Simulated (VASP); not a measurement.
Crystal: TiTe.

```
Ti Te
1.0
     5.89377    2.94689    2.94689
     2.94689    5.89377    2.94689
     2.94689    2.94689    5.89377
Ti Te
2 2
Direct
  0.00000 0.00000 0.00000
  0.50000 0.50000 0.50000
  0.25000 0.25000 0.25000
  0.75000 0.75000 0.75000
```

```yaml
Program: VASP 6.6.1
Task: relaxation of cell and atoms
Functional: PBE
Potentials_or_basis: VASP PAW PBE potentials, release 64 (Ti_sv, Te)
Cutoff: 500 eV
k_mesh: 5 × 5 × 5
Occupations: fermi-dirac, width 0.1 eV
Spin: collinear spin
Starting_moments: "[1.7, -1.7, 0.0, 0.0] μB"
Hubbard_terms: Ti d U = 4.42 eV
```

At the start: pressure 4.1 GPa; volume 25.59 Å³/atom.

**Question.** How do energy, volume and symmetry change on relaxing?

**Answer.** Over 9 steps the energy falls by 26.3 meV/atom and the volume is 27.52 Å³/atom (+7.5 %); space group Fm-3m (No. 225, to 0.1 Å) before, R-3m (No. 166, to 0.1 Å); moment 0.00 μB per cell.

The path:
```
step  energy change (eV)  largest force (eV/Å)  pressure (GPa)  volume (Å³)
   1              0.0000                0.0000            4.10       102.36
   2             -0.0956                0.0000           -0.84       112.36
   3             -0.1003                0.0000           -0.06       110.44
   4             -0.1003                0.0000           -0.13       110.60
   5             -0.1029                0.0000           -0.11       110.52
   6             -0.1044                0.0000           -0.09       110.44
   7             -0.1047                0.0000           -0.05       110.26
   8             -0.1050                0.0000           -0.07       110.34
   9             -0.1050                0.0000            0.04       110.08
```

Final structure:
```xyz
4
Lattice="5.9737 2.9217 2.9217 2.9217 5.9737 2.9217 2.9217 2.9217 5.9737" Properties=species:S:1:pos:R:3 pbc="T T T"
Ti    2.9217    5.9737    2.9217
Ti    5.9085    5.9085    5.9085
Te    2.9543    2.9543    2.9543
Te    8.8628    8.8628    8.8628
```

Caveat: the U is typed as a test and isn't derived for this compound.

The PBE+U cell relaxation behind this (4 atoms in its input) took 44 min (wall time) on one MPI rank of virtual AMD Turin. Launch command: `mpirun -np 1 vasp_std > vasp.out`. The host was shared with other jobs.
